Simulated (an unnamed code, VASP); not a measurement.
**Two plane-wave programs on RbGeBr2**

INCAR

```
PREC = Accurate
ENCUT = 600
EDIFF = 1E-7
ISMEAR = 0
SIGMA = 0.1
LREAL = F
LASPH = T
NELM = 100
ALGO = Normal
ISIF = 3
LWAVE = F
LCHARG = F
GGA = PE
IBRION = 2
NSW = 90
EDIFFG = -0.04
```

KPOINTS

```
Automatic mesh
0
Gamma
  6 6 2
```

The input POSCAR:

```
RbGeBr2
1.0
    4.0422721300      0.0000000000      0.0000000000
   -2.0211360600      3.5007103500      0.0000000000
    0.0000000000      0.0000000000      7.9228533700
Rb Ge Br
1 1 2
Direct
    0.0000000000      0.0000000000      0.0000000000
    0.0000000000      0.0000000000      0.5000000000
    0.3333333300      0.6666666700      0.2500000000
    0.3333333300      0.6666666700      0.7500000000
```

Input for the unnamed code:

```yaml
crystal:
  lattice:
    - [4.04227213, 0.0, 0.0]
    - [-2.02113606, 3.50071035, 0.0]
    - [0.0, 0.0, 7.92285337]
  atoms:
    - { symbol: Rb, position: [0.0, 0.0, 0.0] }
    - { symbol: Ge, position: [0.0, 0.0, 0.5] }
    - { symbol: Br, position: [0.33333333, 0.66666667, 0.25] }
    - { symbol: Br, position: [0.33333333, 0.66666667, 0.75] }
basis:
  ecutwfc: 420
kpoints:
  mp_grid: { grid: [6, 6, 2] }
hamiltonian:
  xc: pbe
scf:
  occupations: { method: gaussian, width: 0.1 }
  lower_state_search: "off"
output:
  forces: true
  stress: true
  eigenvalues: true
relax:
  adjacent_minimum: "off"
  f_tol: 0.04
  max_steps: 70
  cell: { stress_tol: 0.4 }
```

Alike in both runs: task relaxation of cell and atoms; functional PBE; k mesh 6 × 6 × 2; occupations gaussian, width 0.1 eV; no spin polarisation.

```csv
,VASP,unnamed code
version,VASP 6.6.1,unnamed code
potentials or method,"VASP PAW PBE potentials, release 64 (Rb_sv, Ge_d, Br), cutoff 600 eV","scalar-relativistic, plane waves, PAW"
valence electrons in the cell,37,37
```

The unnamed code gave:

- gap on the k mesh at the Fermi level, each at its own relaxed structure (eV): none
- relaxed volume (Å³/atom): 32.59
- relaxed cell length with the largest relative difference (Å): 8.945

**Question.** What did VASP give for the same quantities?

**Answer.** gap on the k mesh at the Fermi level, each at its own relaxed structure (eV): none; relaxed volume (Å³/atom): 32.54; relaxed cell length with the largest relative difference (Å): 9.064.

A gap of «none» marks a metal or a gap that the smearing closes.

The k mesh is coarse, so the values compare programs but aren't converged. Noted on VASP's run: the volume moved by over 15 %.

Time and hardware:

- unnamed code: 21 s of wall time on 1 thread of an Arm Neoverse V2, started by `dft run input.yaml --threads 1 --pin off --max-ram 2048MiB --backend cpu --events-out ev --progress --plain --runs-dir out`.

Each time is that of a single run on a host shared with other jobs, which can slow it. The unnamed code's time covers its whole relaxation, of 5 steps. The unnamed code was a development build. These times show the scale of the cost.
